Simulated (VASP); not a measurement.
Wanted: the native input for a VASP 6.6.1 run.

* Task: single point
* Functional: PBE-based screened hybrid with 30 % exact exchange
* Potentials or basis: VASP PAW PBE potentials, release 64 (Tl_d, S, La)
* Cutoff: 400 eV
* k mesh: 4 × 4 × 2
* Occupations: fermi-dirac, width 0.02 eV
* Spin: no spin polarisation
* Dipole correction: no
* Grid for exact exchange (PRECFOCK): Normal
* Share of exact exchange: 0.3
* Further INCAR settings: ALGO = Normal; EDIFF = 1e-06; NBANDS = 26
* Screening parameter: 0.2078 1/Å

Crystal: LaTlS2.

```
CELL_PARAMETERS angstrom
4.28184 0.00000 0.00000
0.00000 4.28184 0.00000
0.00000 0.00000 5.94130
ATOMIC_POSITIONS crystal
Tl 0.00000 0.00000 0.00000
S 0.00000 0.00000 0.50000
S 0.50000 0.50000 0.00000
La 0.50000 0.50000 0.50000
```

These files were run (other wordings do the same):

POSCAR

```
LaTlS2
1.0
    4.2818426401      0.0000000000      0.0000000000
    0.0000000000      4.2818426401      0.0000000000
    0.0000000000      0.0000000000      5.9412961672
Tl S La
1 2 1
Direct
    0.0000000000      0.0000000000      0.0000000000
    0.0000000000      0.0000000000      0.5000000000
    0.5000000000      0.5000000000      0.0000000000
    0.5000000000      0.5000000000      0.5000000000
```

INCAR.step1

```
SYSTEM = LaTlS2
  ALGO = Normal
  EDIFF = 1E-5
  ENCUT = 400
  GGA = PE
  GGA_COMPAT = .FALSE.
  ISIF = 2
  ISMEAR = -1
  LASPH = .TRUE.
  LMAXMIX = 6
  LREAL = .FALSE.
  LWAVE = .TRUE.
  NBANDS = 26
  NELM = 200
  PREC = Accurate
  SIGMA = 0.02
```

INCAR.step2

```
SYSTEM = LaTlS2
  AEXX = 0.3
  ALGO = Normal
  EDIFF = 1E-6
  ENCUT = 400
  GGA = PE
  GGA_COMPAT = .FALSE.
  HFSCREEN = 0.2078
  ISIF = 2
  ISMEAR = -1
  ISTART = 1
  LASPH = .TRUE.
  LCHARG = .TRUE.
  LELF = .TRUE.
  LHFCALC = .TRUE.
  LMAXMIX = 6
  LREAL = .FALSE.
  LVHAR = .TRUE.
  LWAVE = .FALSE.
  NBANDS = 26
  NELM = 200
  PREC = Accurate
  PRECFOCK = Normal
  SIGMA = 0.02
```

KPOINTS

```
k-points
0
G
  4 4 2
  0 0 0
```

Potentials or basis: VASP PAW PBE potentials, release 64 (Tl_d, S, La).

The run is started by

```sh
$ cat potpaw_PBE.64/Tl_d/POTCAR potpaw_PBE.64/S/POTCAR potpaw_PBE.64/La/POTCAR > POTCAR
$ cp INCAR.step1 INCAR
$ mpirun -np 1 vasp_std > vasp.out
$ cp INCAR.step2 INCAR
$ mpirun -np 1 vasp_std > vasp.out
```

It gave:

* Pressure: 0.3 GPa
* Band gap on the k mesh: zero (bands 18 and 19 overlap by 1.09 eV)

Caveat: the k points lie up to 0.53 Å⁻¹ apart, too coarse for converged energies and pressures of a metal; the PAW data sets were made with another functional, which shifts forces and pressure a little; spin-orbit coupling is left out, which moves the levels of the heavy elements.

It took 26 min on 1 thread of Intel Xeon 8259CL (shared host), peak memory 0.32 GiB.
